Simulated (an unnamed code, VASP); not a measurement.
BN: VASP beside the unnamed code

```xyz
4
Lattice="2.4680 0.0000 0.0000 -1.2340 2.1374 0.0000 0.0000 0.0000 6.7607" Properties=species:S:1:pos:R:3 pbc="T T T"
B     0.0000    1.4249    1.6902
B     1.2340    0.7125    5.0705
N     0.0000    1.4249    5.0705
N     1.2340    0.7125    1.6902
```

Alike in both runs: task single point; functional LDA; k mesh 12 × 12 × 4; occupations gaussian, width 0.05 eV; no spin polarisation.

|  | VASP | unnamed code |
| --- | --- | --- |
| version | VASP 6.6.1 | unnamed code |
| potentials or method | VASP PAW LDA potentials, release 64 (B, N), cutoff 520 eV | scalar-relativistic, plane waves, PAW |
| valence electrons in the cell | 16 | 16 |

VASP gave:

* gap on the k mesh at the Fermi level (eV): 4.17
* least direct gap on the mesh (eV): 4.61
* pressure (GPa): 6.5
* traceless stress, the component that is largest in VASP (GPa): -7.54

Task: Which values does the unnamed code return?

Result: gap on the k mesh at the Fermi level (eV): 4.18; least direct gap on the mesh (eV): 4.61; pressure (GPa): 5.9; traceless stress, the component that is largest in VASP (GPa): -6.74.

LDA's correlation is that of Perdew and Zunger in VASP and of Perdew and Wang (1992) in the unnamed code.

How long it took:

- unnamed code: 1.3 s of wall time on 1 thread of an Intel Xeon 6975P-C (Granite Rapids), started by `dft run input.yaml --threads 1 --pin off --max-ram 2048MiB --backend cpu --events-out ev --progress --plain --runs-dir out`.

Each time is that of a single run on a shared host, so it is rough. A time includes anything else that the run computed. The unnamed code was a development build.
